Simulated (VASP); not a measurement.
# AlCo in VASP: notebook, part 2 of 2

VASP 6.6.1. The steps go on from the part before.

### 4 Single point, PBE

Contents of INCAR:

```
ALGO     = Normal         # electronic algorithm
EDIFF    = 1E-6           # SCF threshold, eV
ENCUT    = 520            # plane-wave cutoff, eV
GGA      = PE             # functional
ISIF     = 2              # what is computed and relaxed
ISMEAR   = 0              # smearing method
LASPH    = T              # aspherical terms in the spheres
LCHARG   = F              # write CHGCAR
LREAL    = Auto         
LWAVE    = F              # write WAVECAR
NBANDS   = 76             # bands
NELM     = 80             # most SCF steps
PREC     = Accurate       # precision mode
SIGMA    = 0.05           # smearing width, eV
```

Contents of KPOINTS:

```
k-points
0
Gamma
  1 1 11
```

Contents of POSCAR:

```
AlCo
1.0
   16.0000000000      0.0000000000      0.0000000000
    0.0000000000     13.3000000000      0.0000000000
    0.0000000000      0.0000000000      4.7939713798
Al Co
10 10
Direct
    0.3567994973      0.3457367634      0.0210835886
    0.3567994973      0.6542632366      0.0210835886
    0.2821865281      0.5000000000      0.3416688138
    0.5679533968      0.5000000000     -0.0081073608
    0.5000000000      0.3367858379      0.3333333333
    0.5000000000      0.6632141621      0.3333333333
    0.4320466032      0.5000000000      0.6747740274
    0.7178134719      0.5000000000      0.3249978529
    0.6432005027      0.3457367634      0.6455830780
    0.6432005027      0.6542632366      0.6455830780
    0.4300415567      0.5000000000      0.1777124040
    0.3601734771      0.3580283902      0.5213822596
    0.3601734771      0.6419716098      0.5213822596
    0.2938865031      0.5000000000      0.8460763401
    0.6398265229      0.3580283902      0.1452844071
    0.6398265229      0.6419716098      0.1452844071
    0.5699584433      0.5000000000      0.4889542627
    0.5000000000      0.3485909628      0.8333333333
    0.5000000000      0.6514090372      0.8333333333
    0.7061134969      0.5000000000      0.8205903266
```

Potentials or basis: VASP PAW PBE potentials, release 64 (Al, Co).

Started as:

```bash
> cat potpaw_PBE.64/Al/POTCAR potpaw_PBE.64/Co/POTCAR > POTCAR
> mpirun -np 1 vasp_std > vasp.out
```

OUTCAR:

```text
EDIFF = 1E-6
   ENCUT = 520
   GGA = PE
   ISIF = 2
   ISMEAR = 0
   LASPH = T
   LREAL = Auto
   NELM = 80
   PREC = Accurate

 ion  position               nearest neighbor table
   1  0.357  0.346  0.021-  12 2.40  12 2.40  14 2.43  18 2.46  11 2.48   5 2.74   3 2.83   7 2.90

   2  0.357  0.654  0.021-  13 2.40  13 2.40  14 2.43  19 2.46  11 2.48   6 2.74   3 2.83   7 2.90

   3  0.282  0.500  0.342-  14 2.38  13 2.42  12 2.42  14 2.43  11 2.49   1 2.83   2 2.83   7 2.88
[... 27 lines left out ...]
  17  0.570  0.500  0.489-   7 2.38   4 2.38   4 2.41   9 2.48  10 2.48   8 2.49   5 2.55   6 2.55
                            11 2.69  20 2.70  16 2.74  15 2.74  19 2.83  18 2.83
  18  0.500  0.349  0.833-   5 2.40   5 2.40   7 2.41   4 2.41   9 2.46   1 2.46  12 2.69  15 2.69
                            17 2.83  11 2.83
  19  0.500  0.651  0.833-   6 2.40   6 2.40   7 2.41   4 2.41  10 2.46   2 2.46  13 2.69  16 2.69
                            17 2.83  11 2.83
  20  0.706  0.500  0.821-   4 2.36   8 2.38   8 2.43   9 2.43  10 2.43  15 2.67  16 2.67  17 2.70

  LATTYP: Found a simple orthorhombic cell.
 ALAT       =     4.7939713798
 B/A-ratio  =     2.7743177725
 C/A-ratio  =     3.3375251399

  Lattice vectors:

 A1 = (   0.0000000000,   0.0000000000,  -4.7939713798)
 A2 = (   0.0000000000,  13.3000000000,   0.0000000000)
 A3 = (  16.0000000000,   0.0000000000,   0.0000000000)

Analysis of symmetry for initial positions (statically):
=====================================================================
 Subroutine PRICEL returns:
 Original cell was already a primitive cell.

 Routine SETGRP: Setting up the symmetry group for a
 simple orthorhombic supercell.

 Subroutine GETGRP returns: Found  4 space group operations
 (whereof  2 operations were pure point group operations)
 out of a pool of  8 trial point group operations.

The static configuration has the point symmetry C_1h.
 The point group associated with its full space group is C_2h.

Analysis of symmetry for dynamics (positions and initial velocities):
=====================================================================
 Subroutine PRICEL returns:
[... 156 lines left out ...]
   LEPSILON=     F    determine dielectric tensor
   LRPA    =     F    only Hartree local field effects (RPA)
 non-spin polarized calculation
 Gauss-broadening in eV      SIGMA  =   0.05
  energy-cutoff  :      520.00
  volume of cell :     1020.16
 maximum number of plane-waves:     27552
 NGX is ok and might be reduce to   120

 number of electron     120.0000020 magnetization

 Free energy of the ion-electron system (eV)
  ---------------------------------------------------
  ext. energy  EPLUGINS =         0.00000000
  ---------------------------------------------------
  free energy    TOTEN  =      -100.99238718 eV

  energy without entropy =     -100.96519586  energy(sigma->0) =     -100.97879152

 E-fermi :  -1.0863     XC(G=0):  -4.1852

 val. band max:       -1.1097418148   @ k =   0.0000   0.0000   0.3636
 cond. band min:      -1.0830175650   @ k =   0.0000   0.0000   0.4545
 fundamental gap:      0.0267242499
 Fermi energy:        -1.0863379095

 k-point     1 :       0.0000    0.0000    0.0000
  band No.  band energies     occupation
      1     -10.7051      2.00000
      2      -9.3080      2.00000
      3      -8.6076      2.00000
      4      -7.4456      2.00000
      5      -7.1622      2.00000
      6      -6.4558      2.00000
[... 439 lines left out ...]
     71       0.7000      0.00000
     72       1.1259      0.00000
 [bands above 72 left out]

------------------------ aborting loop because EDIFF is reached ----------------------------------------

  FORCE on cell =-STRESS in cart. coord.  units (eV):
  Direction    XX          YY          ZZ          XY          YZ          ZX
  --------------------------------------------------------------------------------------
  -------------------------------------------------------------------------------------
  Total        0.1575524      0.0225011      0.0875921      0.0000000      0.0000000      0.1843426
  in kB        0.2474393      0.0353385      0.1375652      0.0000000      0.0000000      0.2895137
  external PRESSURE =       0.1401143 kB  Pullay stress =       0.0000000 kB

 VOLUME and BASIS-vectors are now :
 -----------------------------------------------------------------------------
  energy-cutoff  :      520.00
  volume of cell :     1020.16
      direct lattice vectors                 reciprocal lattice vectors
    16.000000000  0.000000000  0.000000000     0.062500000  0.000000000  0.000000000
     0.000000000 13.300000000  0.000000000     0.000000000  0.075187970  0.000000000
     0.000000000  0.000000000  4.793971380     0.000000000  0.000000000  0.208595321

 POSITION                                       TOTAL-FORCE (eV/Angst)
 -----------------------------------------------------------------------------------
      5.70879      4.59830      0.10107         0.006280      0.004962     -0.004251
      5.70879      8.70170      0.10107         0.006280     -0.004962     -0.004251
      4.51498      6.65000      1.63795         0.002564      0.000000      0.002837
      9.08725      6.65000      4.75510        -0.010177      0.000000     -0.005183
      8.00000      4.47925      1.59799         0.000000      0.013040      0.000000
      8.00000      8.82075      1.59799         0.000000     -0.013040      0.000000
[... 12 lines left out ...]
      8.00000      8.66374      3.99498         0.000000      0.012576      0.000000
     11.29782      6.65000      3.93389         0.008567      0.000000      0.008222
 -----------------------------------------------------------------------------------
    total drift:                                0.000000     -0.000000     -0.000000

  FREE ENERGIE OF THE ION-ELECTRON SYSTEM (eV)
  ---------------------------------------------------
  free  energy   TOTEN  =      -100.9923871801 eV

  energy  without entropy=     -100.9651958599  energy(sigma->0) =     -100.97879152
```

OSZICAR:

```text
N       E                     dE             d eps       ncg     rms          rms(c)
DAV:   1     0.754365011559E+03    0.75437E+03   -0.42664E+04   912   0.126E+03
DAV:   2    -0.603615247480E+02   -0.81473E+03   -0.78764E+03   964   0.319E+02
DAV:   3    -0.116283187041E+03   -0.55922E+02   -0.52557E+02  1008   0.110E+02
DAV:   4    -0.118877780753E+03   -0.25946E+01   -0.25507E+01  1160   0.242E+01
[... 19 lines left out ...]
DAV:  24    -0.100992070403E+03   -0.18053E-03   -0.28157E-05  1288   0.573E-02    0.107E-02
DAV:  25    -0.100992276041E+03   -0.20564E-03   -0.19405E-05  1240   0.301E-02    0.152E-02
DAV:  26    -0.100992349492E+03   -0.73451E-04   -0.44976E-06   880   0.160E-02    0.889E-03
DAV:  27    -0.100992386888E+03   -0.37396E-04   -0.75260E-06   936   0.125E-02    0.381E-03
DAV:  28    -0.100992387180E+03   -0.29216E-06   -0.41751E-07   636   0.560E-03
   1 F= -.10099239E+03 E0= -.10097879E+03  d E =-.271913E-01
```

stdout:

```text
POSCAR found type information on POSCAR AlCo
 POSCAR found :  2 types and      20 ions
 scaLAPACK will be used
 LDA part: xc-table for (Slater+PW92), standard interpolation
 POSCAR, INCAR and KPOINTS ok, starting setup
 FFT: planning ... GRIDC
 FFT: planning ... GRID_SOFT
 FFT: planning ... GRID
 WAVECAR not read
 entering main loop
```

It took 21 min on 1 thread of Intel Xeon Platinum 8375C at 2.90GHz (Ice Lake), shared host; peak memory 0.96 GiB.

What came out:

```
Free energy            : -100.9924 eV
Largest force          : 0.026 eV/Å
Band gap on the k mesh : zero (bands 60 and 61 overlap by 0.25 eV)
```

Forces in eV/Å, atoms in the order of the input:
```
Al   0.006  0.005 -0.004
Al   0.006 -0.005 -0.004
Al   0.003  0.000  0.003
Al  -0.010  0.000 -0.005
Al   0.000  0.013  0.000
Al   0.000 -0.013  0.000
Al   0.010  0.000  0.005
Al  -0.003  0.000 -0.003
Al  -0.006  0.005  0.004
Al  -0.006 -0.005  0.004
Co  -0.001  0.000 -0.001
Co  -0.020 -0.013 -0.010
Co  -0.020  0.013 -0.010
Co  -0.009  0.000 -0.008
Co   0.020 -0.013  0.010
Co   0.020  0.013  0.010
Co   0.001  0.000  0.001
Co   0.000 -0.013  0.000
Co   0.000  0.013  0.000
Co   0.009  0.000  0.008
```

Levels at points of the mesh, in eV from the Fermi level:
```csv
k point,band 56,band 57,band 58,band 59,band 60,band 61,band 62,band 63,band 64,band 65
"(0.00, 0.00, 0.00)",-0.36,-0.35,-0.28,-0.26,-0.06,0.00,0.04,0.16,0.18,0.18
```

Caveat: the run has no spin polarisation. Spin polarisation is off, so any magnetic state and its effect on volume and gap are missing.

### 5 Single point, PBE

Contents of INCAR:

```
SYSTEM = AlCo
ALGO = Normal ; EDIFF = 1E-6
ENCUT = 520 ; GGA = PE
ISIF = 2 ; ISMEAR = 0
LASPH = .TRUE. ; LCHARG = .FALSE.
LREAL = Auto ; LWAVE = .FALSE.
NBANDS = 76 ; NELM = 60
PREC = Accurate ; SIGMA = 0.05
```

Contents of KPOINTS:

```
k-points
0
G
  1 1 11
  0 0 0
```

Contents of POSCAR:

```
AlCo
1.0
   16.0000000000      0.0000000000      0.0000000000
    0.0000000000     13.3000000000      0.0000000000
    0.0000000000      0.0000000000      4.9396398748
Al Co
10 10
Direct
    0.3544644645      0.3483759749      0.0000000000
    0.3544644645      0.6516240251      0.0000000000
    0.2816966967      0.5000000000      0.3333333333
    0.5727677678      0.5000000000      0.0000000000
    0.5000000000      0.3483759749      0.3333333333
    0.5000000000      0.6516240251      0.3333333333
    0.4272322322      0.5000000000      0.6666666667
    0.7183033033      0.5000000000      0.3333333333
    0.6455355355      0.3483759749      0.6666666667
    0.6455355355      0.6516240251      0.6666666667
    0.4272322322      0.5000000000      0.1666666667
    0.3544644645      0.3483759749      0.5000000000
    0.3544644645      0.6516240251      0.5000000000
    0.2816966967      0.5000000000      0.8333333333
    0.6455355355      0.3483759749      0.1666666667
    0.6455355355      0.6516240251      0.1666666667
    0.5727677678      0.5000000000      0.5000000000
    0.5000000000      0.3483759749      0.8333333333
    0.5000000000      0.6516240251      0.8333333333
    0.7183033033      0.5000000000      0.8333333333
```

Started as:

```bash
> cat potpaw_PBE.64/Al/POTCAR potpaw_PBE.64/Co/POTCAR > POTCAR
> mpirun -np 1 vasp_std > vasp.out
```

It took 25 min on 1 thread of Intel Xeon Platinum 8375C at 2.90GHz (Ice Lake), shared host; peak memory 1.1 GiB.

The run converged. Its results:

| Item | Value |
| --- | --- |
| Free energy | -100.1647 eV |
| Largest force | 1.017 eV/Å |
| Band gap on the k mesh | zero (bands 60 and 61 overlap by 0.20 eV) |

Forces on the atoms (eV/Å):
```
Al  -0.029  0.118 -0.063
Al  -0.029 -0.118 -0.063
Al   0.110  0.000  0.105
Al   0.241  0.000  0.017
Al   0.000 -0.398  0.000
Al   0.000  0.398  0.000
Al  -0.241  0.000 -0.017
Al  -0.110  0.000 -0.105
Al   0.029  0.118  0.063
Al   0.029 -0.118  0.063
Co   0.189  0.000  0.038
Co   0.468  0.903  0.039
Co   0.468 -0.903  0.039
Co   0.989  0.000  0.108
Co  -0.468  0.903 -0.039
Co  -0.468 -0.903 -0.039
Co  -0.189  0.000 -0.038
Co   0.000  0.402  0.000
Co   0.000 -0.402  0.000
Co  -0.989  0.000 -0.108
```

Levels at points of the mesh, in eV from the Fermi level:
| k point | band 58 | band 59 | band 60 | band 61 | band 62 | band 63 |
| --- | --- | --- | --- | --- | --- | --- |
| (0.00, 0.00, 0.00) | -0.21 | -0.18 | -0.06 | -0.01 | 0.05 | 0.10 |

Caveat: the run has no spin polarisation. Spin polarisation is off, so any magnetic state and its effect on volume and gap are missing.

### 6 Overview

| cell | gap on the mesh (eV) | largest force (eV/Å) |
| --- | --- | --- |
| a = 11.300, b = 13.300, c = 4.707 Å, 8 atoms, atomic positions A | - | 0.03 |
| a = 11.300, b = 13.300, c = 4.940 Å, 8 atoms, atomic positions B | none | 1.36 |
| a = 16.000, b = 13.300, c = 4.794 Å, 20 atoms, atomic positions C | none | 0.03 |
| a = 16.000, b = 13.300, c = 4.940 Å, 20 atoms, atomic positions D | none | 1.02 |

Alike in all rows: task single point; level PBE; potentials or basis VASP PAW PBE potentials, release 64 (Al, Co); no spin polarisation; k mesh 1 × 1 × 11; cutoff (eV) 520; smearing gaussian 0.05 eV.

Caveats: the run has no spin polarisation.

Absolute energies hang on the potentials; compare differences alone.

The gap in the log of VASP goes by the Fermi energy; the results here count the filled bands.